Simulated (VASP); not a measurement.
MgI2, a slab with vacuum:

```
Mg I
1.0
     4.08605    0.00000    0.00000
    -2.04302    3.53862    0.00000
     0.00000    0.00000   30.90767
Mg I
1 2
Direct
  0.33333 0.66667 0.29119
  0.66667 0.33333 0.35075
  0.66667 0.33333 0.23163
```

Base run:

| Property | Result |
| --- | --- |
| Program | VASP 6.6.1 |
| Functional | r2SCAN |
| Potentials or basis | VASP PAW PBE potentials, release 64 (Mg, I) |
| Cutoff | 520 eV |
| k mesh | 12 × 12 × 1 |
| Occupations | gaussian, width 0.01 eV |
| Spin | no spin polarisation |

Its results: band gap on the k mesh 3.53 eV (least direct gap 3.76 eV); largest force 0.017 eV/Å.

The run is repeated on the same cell with these changes: functional from r2SCAN to PBE; occupations from gaussian, width 0.01 eV to fermi-dirac, width 0.02 eV. What comes out?

Band gap on the k mesh 2.97 eV (least direct gap 3.05 eV); largest force 0.056 eV/Å.

Caveats: spin-orbit coupling is left out, which moves the levels of the heavy elements; the PAW data sets were made with another functional, which shifts forces and pressure a little (at least some runs).

A k mesh can miss the band edges.

Wall times with 3 atoms in the input: PBE single point, 2.5 min; r2SCAN single point, 11 min. They ran on one MPI rank of virtual AMD Turin. Launch command: `mpirun -np 1 vasp_std > vasp.out`. Each time covers all that its run computed. The hosts were shared with other jobs.
